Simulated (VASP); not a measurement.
ZnS:

```
CELL_PARAMETERS angstrom
0.00000 2.70200 2.70200
2.70200 0.00000 2.70200
2.70200 2.70200 0.00000
ATOMIC_POSITIONS crystal
Zn 0.25000 0.25000 0.25000
S 0.00000 0.00000 0.00000
```

| Quantity | Value |
| --- | --- |
| Program | VASP 6.6.1 |
| Task | relaxation of cell and atoms |
| Functional | PBE |
| Potentials or basis | VASP PAW PBE potentials, release 64 (Zn, S) |
| Cutoff | 500 eV |
| k mesh | 12 × 12 × 12 |
| Occupations | gaussian, width 0.02 eV |
| Spin | no spin polarisation |

At the start: pressure 1.7 GPa; volume 19.73 Å³/atom.

Task: How do energy, volume and symmetry change on relaxing?

Result: Over 3 steps the energy falls by 2.5 meV/atom and the volume is 20.20 Å³/atom (+2.4 %); space group F-43m (No. 216, to 0.1 Å) before and after.

The path:
| step | energy change (eV) | largest force (eV/Å) | pressure (GPa) | volume (Å³) |
| --- | --- | --- | --- | --- |
| 1 | 0.0000 | 0.0000 | 1.74 | 39.45 |
| 2 | -0.0046 | 0.0000 | -0.48 | 40.69 |
| 3 | -0.0050 | 0.0000 | 0.00 | 40.40 |

Final structure:
```yaml
crystal:
  lattice:
    - [0.00000, 2.72347, 2.72347]
    - [2.72347, 0.00000, 2.72347]
    - [2.72347, 2.72347, 0.00000]
  atoms:
    - { symbol: Zn, position: [0.25000, 0.25000, 0.25000] }
    - { symbol: S, position: [0.00000, 0.00000, 0.00000] }
```

The PBE cell relaxation behind this (2 atoms in its input) took 1.8 min on one MPI rank of Intel Xeon 8481C. Command: `mpirun -np 1 vasp_std > vasp.out`. The host was shared, so the time is rough.
